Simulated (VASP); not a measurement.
# Cu (P6_3/mmc) in VASP: relaxation of cell and atoms with PBEsol

Aim: the relaxation of cell and atoms of Cu with PBEsol.

Everything below comes from runs of VASP 6.6.1. Logs are shortened: lines on timing, memory, paths and dates and some standing lists are left out, and cuts for length are marked.

**1. The cell of the first run**

The structure is hexagonal, space group P6_3/mmc (No. 194). Conventional cell: a = 2.533 Å, b = 2.533 Å, c = 8.217 Å, α = 90.00°, β = 90.00°, γ = 120.00°. Cu (site symmetry -3m) has 12 Cu at 2.52 to 2.53 Å within 3.3 Å. Within 3.3 Å of Cu (site symmetry -6m2) lie 12 Cu at 2.52 to 2.53 Å.

This isn't the form of Cu at room conditions, which is fcc.

**2. Relaxation of cell and atoms, PBEsol**

INCAR reads:

```
SYSTEM = Cu
PREC = Accurate ; ENCUT = 600
EDIFF = 1E-6 ; ISMEAR = 0
SIGMA = 0.1 ; LREAL = .False.
LASPH = .True. ; NELM = 80
ALGO = Fast ; ISIF = 3
LWAVE = .False. ; LCHARG = .False.
GGA = PS ; IBRION = 2
NSW = 80 ; EDIFFG = -0.01
```

KPOINTS reads:

```
Automatic mesh
0
Gamma
  18 18 6
  0 0 0
```

POSCAR reads:

```
Cu
1.0
    2.5329522182      0.0000000000      0.0000000000
   -1.2664761091      2.1936009675      0.0000000000
    0.0000000000      0.0000000000      8.2170374939
Cu
4
Direct
    0.0000000000      0.0000000000      0.0000000000
    0.3333333333      0.6666666667      0.2500000000
    0.0000000000      0.0000000000      0.5000000000
    0.6666666667      0.3333333333      0.7500000000
```

Potentials or basis: VASP PAW PBE potentials, release 64 (Cu).

On the command line:

```
$ cat potpaw_PBE.64/Cu/POTCAR > POTCAR
$ mpirun -np 1 vasp_std > vasp.out
```

OUTCAR:

```text
SYSTEM = Cu
   PREC = Accurate
   ENCUT = 600
   EDIFF = 1E-6
   ISMEAR = 0
   LREAL = .False.
   LASPH = .True.
   NELM = 80
   ISIF = 3
   GGA = PS
   IBRION = 2
   NSW = 80
   EDIFFG = -0.01

 ion  position               nearest neighbor table
   1  0.000  0.000  0.000-   2 2.52   4 2.52   2 2.52   4 2.52   4 2.52   2 2.52
   2  0.333  0.667  0.250-   1 2.52   3 2.52   1 2.52   3 2.52   1 2.52   3 2.52
   3  0.000  0.000  0.500-   2 2.52   4 2.52   2 2.52   4 2.52   4 2.52   2 2.52
   4  0.667  0.333  0.750-   1 2.52   3 2.52   1 2.52   3 2.52   1 2.52   3 2.52

  LATTYP: Found a hexagonal cell.
 ALAT       =     2.5329522182
 C/A-ratio  =     3.2440554681

  Lattice vectors:

 A1 = (   2.5329522182,   0.0000000000,   0.0000000000)
 A2 = (  -1.2664761091,   2.1936009675,   0.0000000000)
 A3 = (   0.0000000000,   0.0000000000,   8.2170374939)

Analysis of symmetry for initial positions (statically):
=====================================================================
 Subroutine PRICEL returns:
 Original cell was already a primitive cell.

 Routine SETGRP: Setting up the symmetry group for a
 hexagonal supercell.

 Subroutine GETGRP returns: Found 24 space group operations
 (whereof 12 operations were pure point group operations)
 out of a pool of 24 trial point group operations.

The static configuration has the point symmetry D_3d.
 The point group associated with its full space group is D_6h.

Analysis of symmetry for dynamics (positions and initial velocities):
=====================================================================
 Subroutine PRICEL returns:
 Original cell was already a primitive cell.

 Routine SETGRP: Setting up the symmetry group for a
 hexagonal supercell.

 Subroutine GETGRP returns: Found 24 space group operations
 (whereof 12 operations were pure point group operations)
 out of a pool of 24 trial point group operations.

The dynamic configuration has the point symmetry D_3d.
 The point group associated with its full space group is D_6h.

 Subroutine INISYM returns: Found 24 space group operations
 (whereof 12 operations are pure point group operations),
 and found     1 'primitive' translations

----------------------------------------------------------------------------------------

                                     Primitive cell

  volume of cell :      45.6562

  direct lattice vectors                    reciprocal lattice vectors
     2.532952218  0.000000000  0.000000000     0.394796235  0.227935713  0.000000000
    -1.266476109  2.193600968  0.000000000     0.000000000  0.455871425  0.000000000
     0.000000000  0.000000000  8.217037494     0.000000000  0.000000000  0.121698362

  length of vectors
     2.532952218  2.532952218  8.217037494     0.455871425  0.455871425  0.121698362

  position of ions in fractional coordinates (direct lattice)
     0.000000000  0.000000000  0.000000000
     0.333333333  0.666666667  0.250000000
     0.000000000  0.000000000  0.500000000
     0.666666667  0.333333333  0.750000000

  ion indices of the primitive-cell ions
   primitive index   ion index
                 1           1
                 2           2
                 3           3
                 4           4

----------------------------------------------------------------------------------------

 KPOINTS: Automatic mesh

Automatic generation of k-mesh.
 Grid dimensions read from file:
 generate k-points for:   18   18    6

 Generating k-lattice:

  Cartesian coordinates                     Fractional coordinates (reciprocal lattice)
     0.021933124  0.012663095  0.000000000     0.055555556  0.000000000  0.000000000
     0.000000000  0.025326190  0.000000000     0.000000000  0.055555556  0.000000000
     0.000000000  0.000000000  0.020283060     0.000000000  0.000000000  0.166666667

  Length of vectors
     0.025326190  0.025326190  0.020283060

  Shift w.r.t. Gamma in fractional coordinates (k-lattice)
     0.000000000  0.000000000  0.000000000

 Subroutine IBZKPT returns following result:
 ===========================================

 Found    148 irreducible k-points:

 Following reciprocal coordinates:
            Coordinates               Weight
  0.000000  0.000000  0.000000      1.000000
  0.055556 -0.000000  0.000000      6.000000
  0.111111 -0.000000  0.000000      6.000000
  0.166667  0.000000  0.000000      6.000000
  0.222222  0.000000  0.000000      6.000000
  0.277778  0.000000  0.000000      6.000000
[... 16 lines left out ...]
  0.333333  0.111111  0.000000     12.000000
  0.388889  0.111111  0.000000     12.000000
 [... further k-points ...]
   k-points           NKPTS =    148   k-points in BZ     NKDIM =    148   number of bands    NBANDS=     26
   number of dos      NEDOS =    301   number of ions     NIONS =      4
   total plane-waves  NPLWV =  28000
   dimension x,y,z NGX =    20 NGY =   20 NGZ =   70
   dimension x,y,z NGXF=    40 NGYF=   40 NGZF=  140
   ions per type =               4
   NGX,Y,Z   is equivalent  to a cutoff of  13.13, 13.13, 14.16 a.u.
   NGXF,Y,Z  is equivalent  to a cutoff of  26.25, 26.25, 28.32 a.u.
 SYSTEM =  Cu
   PREC   = accura    normal or accurate (medium, high low for compatibility)
   ISTART =      0    job   : 0-new  1-cont  2-samecut
   ICHARG =      2    charge: 1-file 2-atom 10-const
   ISPIN  =      1    spin polarized calculation?
   LNONCOLLINEAR =      F non collinear calculations
   LSORBIT =      F    spin-orbit coupling
   LASPH  =      T    aspherical Exc in radial PAW
   ENCUT  =  600.0 eV  44.10 Ry    6.64 a.u.   5.06  5.06 16.41*2*pi/ulx,y,z
   NELM   =     80;   NELMIN=  2; NELMDL= -5     # of ELM steps
   EDIFF  = 0.1E-05   stopping-criterion for ELM
   LREAL  =      F    real-space projection
   EDIFFG = -.1E-01   stopping-criterion for IOM
   NSW    =     80    number of steps for IOM
   IBRION =      2    ionic relax: 0-MD 1-quasi-New 2-CG
   NFREE  =      1    steps in history (QN), initial steepest desc. (CG)
   ISIF   =      3    stress and relaxation
   ISYM   =      2    0-nonsym 1-usesym 2-fastsym
   POTIM  = 0.5000    time-step for ionic-motion
   TEBEG  =    0.0;   TEEND  =   0.0 temperature during run
   PSTRESS=    0.0 pullay stress
   NELECT =      44.0000    total number of electrons
   NUPDOWN=      -1.0000    fix difference up-down
   EMIN   =  10.00;   EMAX   =-10.00  energy-range for DOS
   EFERMI =   0.00;   METHOD = LEGACY
   ISMEAR =     0;   SIGMA  =   0.10  broadening in eV -4-tet -1-fermi 0-gaus
   EFERMI_NEDOS =   21; number of points for ismear=-14 and -15
   IALGO  =     68    algorithm
   IMIX   =      4    mixing-type and parameters
     AMIX     =   0.40;   BMIX     =  1.00
     AMIX_MAG =   1.60;   BMIX_MAG =  1.00
  volume/ion in A,a.u.               =      11.41        77.03
  Fermi-wavevector in a.u.,A,eV,Ry     =   1.617059  3.055798 35.577582  2.614879
  Thomas-Fermi vector in A             =   2.711545
   LORBIT       =      0    0 simple, 1 ext, 2 COOP (PROOUT), +10 PAW based schemes
   GGA     = PS    functional components
   LHFCALC =     F    Hartree Fock is set to
   AEXX    =    0.0000 exact exchange contribution
   IVDW    =     0    specifies the selected vdW correction
   LEPSILON=     F    determine dielectric tensor
   LRPA    =     F    only Hartree local field effects (RPA)
 conjugate gradient relaxation of ions
 non-spin polarized calculation
 RMM-DIIS sequential band-by-band and
 Gauss-broadening in eV      SIGMA  =   0.10
  energy-cutoff  :      600.00
  volume of cell :       45.66
 maximum number of plane-waves:      1545
   NGX = 11   NGY = 11   NGZ = 33

--------------------------------------- Ionic step        1  -------------------------------------------

 number of electron      44.0000014 magnetization

 Free energy of the ion-electron system (eV)
  ---------------------------------------------------
  ext. energy  EPLUGINS =         0.00000000
  ---------------------------------------------------
  free energy    TOTEN  =       -17.21651931 eV

  energy without entropy =      -17.20945306  energy(sigma->0) =      -17.21298619

------------------------ aborting loop because EDIFF is reached ----------------------------------------

  FORCE on cell =-STRESS in cart. coord.  units (eV):
  Direction    XX          YY          ZZ          XY          YZ          ZX
  --------------------------------------------------------------------------------------
  -------------------------------------------------------------------------------------
  Total       -0.2530613     -0.2530613      0.1198146      0.0000000      0.0000000      0.0000000
  in kB       -8.8804811     -8.8804811      4.2045602      0.0000000      0.0000000      0.0000000
  external PRESSURE =      -4.5188007 kB  Pullay stress =       0.0000000 kB
[... 251 lines left out ...]
  energy  without entropy=      -17.2104541167  energy(sigma->0) =      -17.21406569

--------------------------------------- Ionic step        8  -------------------------------------------

 number of electron      44.0000008 magnetization

 Free energy of the ion-electron system (eV)
  ---------------------------------------------------
  ext. energy  EPLUGINS =         0.00000000
  ---------------------------------------------------
  free energy    TOTEN  =       -17.21770299 eV

  energy without entropy =      -17.21049461  energy(sigma->0) =      -17.21409880

 E-fermi :   7.8162     XC(G=0): -13.1274

 val. band max:        7.7976180330   @ k =   0.2222   0.1111   0.3333
 cond. band min:       7.8268351217   @ k =   0.2778   0.1667   0.0000
 fundamental gap:      0.0292170887
 Fermi energy:         7.8162149291

 k-point     1 :       0.0000    0.0000    0.0000
  band No.  band energies     occupation
      1      -1.8071      2.00000
      2       0.3620      2.00000
      3       0.3702      2.00000
      4       2.5606      2.00000
      5       4.4557      2.00000
      6       4.4596      2.00000
[... 685 lines left out ...]
     25      13.3848      0.00000
     26      13.4464      0.00000

 [... further k-points ...]

------------------------ aborting loop because EDIFF is reached ----------------------------------------

  FORCE on cell =-STRESS in cart. coord.  units (eV):
  Direction    XX          YY          ZZ          XY          YZ          ZX
  --------------------------------------------------------------------------------------
  -------------------------------------------------------------------------------------
  Total        0.0033102      0.0033102     -0.0040460      0.0000000     -0.0000000     -0.0000000
  in kB        0.1165418      0.1165418     -0.1424495      0.0000000     -0.0000000     -0.0000000
  external PRESSURE =       0.0302113 kB  Pullay stress =       0.0000000 kB
[... 19 lines left out ...]
  FREE ENERGIE OF THE ION-ELECTRON SYSTEM (eV)
  ---------------------------------------------------
  free  energy   TOTEN  =       -17.2177029891 eV

  energy  without entropy=      -17.2104946100  energy(sigma->0) =      -17.21409880

 reached required accuracy - stopping structural energy minimisation
```

Wall time 14 min (1 thread of Intel Xeon Platinum 8259CL at 2.50GHz (Skylake/Cascade Lake), shared host); peak memory 0.29 GiB.

What came out:

```yaml
Free_energy: -17.2177 eV
Relaxed_volume: 11.38 Å³/atom
Relaxed_cell: a = 2.524 Å, b = 2.524 Å, c = 8.249 Å, α = 90.00°, β = 90.00°, γ = 120.00°
Space_group_after_relaxing_to_0.1_Å: P6_3/mmc (No. 194)
Energy_gained_by_relaxing: 0.3 meV/atom
Ionic_steps: 8
Pressure_after_relaxing: 0.0 GPa
Band_gap_on_the_k_mesh: zero (bands 22 and 23 overlap by 5.24 eV)
```

The path:
```tsv
step	energy change (eV)	largest force (eV/Å)	pressure (GPa)	volume (Å³)
1	0.0000	0.0000	-0.45	45.66
2	-0.0010	0.0000	-0.01	45.44
3	-0.0008	0.0000	0.58	45.30
4	-0.0010	0.0000	0.45	45.39
5	-0.0010	0.0000	0.24	45.41
6	-0.0012	0.0000	0.15	45.50
7	-0.0012	0.0000	-0.24	45.53
8	-0.0012	0.0000	0.00	45.51
```

Final structure:
```
Cu
1.0
     2.52391    0.00000    0.00000
    -1.26195    2.18577    0.00000
     0.00000    0.00000    8.24903
Cu
4
Direct
  0.00000 0.00000 0.00000
  0.33333 0.66667 0.25000
  0.00000 0.00000 0.50000
  0.66667 0.33333 0.75000
```

Caveat: the PAW data sets were made with another functional, which shifts forces and pressure a little.

The gap in the log of VASP goes by the Fermi energy; the results here count the filled bands.